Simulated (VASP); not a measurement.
Input of a VASP 6.6.1 run:

INCAR

```
ALGO = Fast ; EDIFF = 1E-7
EDIFFG = -0.01 ; ENCUT = 600
GGA = PE ; IBRION = 2
ISIF = 3 ; ISMEAR = -1
IVDW = 13 ; LASPH = T
LCHARG = F ; LREAL = F
LWAVE = F ; NELM = 80
NSW = 60 ; PREC = Accurate
SIGMA = 0.05
```

The input KPOINTS:

```
k-points
0
Gamma
  10 10 10
```

POSCAR

```
TiAl3
1.0
   -1.9111067713      1.9111067713      4.2806687947
    1.9111067713     -1.9111067713      4.2806687947
    1.9111067713      1.9111067713     -4.2806687947
Ti Al
1 3
Direct
    0.0000000000      0.0000000000      0.0000000000
    0.2500000000      0.7500000000      0.5000000000
    0.7500000000      0.2500000000      0.5000000000
    0.5000000000      0.5000000000      0.0000000000
```

Potentials or basis: VASP PAW PBE potentials, release 64 (Ti_sv, Al).

The run is started by

```bash
$ cat potpaw_PBE.64/Ti_sv/POTCAR potpaw_PBE.64/Al/POTCAR > POTCAR
$ mpirun -np 1 vasp_std > vasp.out
```

(1) Predict the relaxed volume.

(2) Predict the space group after relaxing (to 0.1 Å).

Answers

(1) 15.46 Å³/atom.

(2) I4/mmm (No. 139).

The PBE+D4 cell relaxation behind this (4 atoms in its input) took 17 min (wall time) on one MPI rank of Intel Xeon Platinum 8488C (Sapphire Rapids). The host was shared, so the time is rough.
